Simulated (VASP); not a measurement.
Input of a VASP 6.6.1 run:

The input INCAR:

```
SYSTEM = SiS2
PREC = Accurate
ENCUT = 500
EDIFF = 1E-6
ISMEAR = 0
SIGMA = 0.01
LREAL = .FALSE.
LASPH = .TRUE.
NELM = 120
ALGO = Normal
ISIF = 2
LWAVE = .FALSE.
LCHARG = .FALSE.
GGA = PE
NBANDS = 15
GGA_COMPAT = .FALSE.
```

File KPOINTS:

```
regular mesh
0
G
  6 6 4
  0 0 0
```

The input POSCAR:

```
SiS2
1.0
    3.2811377203      0.0000000000      0.0000000000
   -1.6405688601      2.8415486191      0.0000000000
    0.0000000000      0.0000000000      5.8925371536
Si S
1 2
Direct
    0.0000000000      0.0000000000      0.0000000000
    0.3333333333      0.6666666667      0.2228893834
    0.6666666667      0.3333333333      0.7771106166
```

Potentials or basis: VASP PAW PBE potentials, release 64 (Si, S).

Run with:

```bash
$ cat potpaw_PBE.64/Si/POTCAR potpaw_PBE.64/S/POTCAR > POTCAR
$ mpirun -np 1 vasp_std > vasp.out
```

Problem. Estimate the pressure.

Solution. 2.3 GPa.

Problem. Estimate the largest force.

Solution. 0.102 eV/Å.

Problem. Predict the band gap on the k mesh.

Solution. 1.39 eV, indirect (least direct gap 1.96 eV).

Forces in eV/Å, atoms in the order of the input:
```
Si   0.000  0.000  0.000
S    0.000  0.000  0.102
S    0.000  0.000 -0.102
```

Caveat: this functional lacks dispersion, which binds the layers, so the pressure and a relaxed spacing across them are unreliable. A k mesh can miss the band edges.

The PBE single point behind this (3 atoms in its input) took 12 s on one MPI rank of Intel Xeon Platinum 8259CL (Skylake/Cascade Lake). The host was shared with other jobs, which can slow a run.
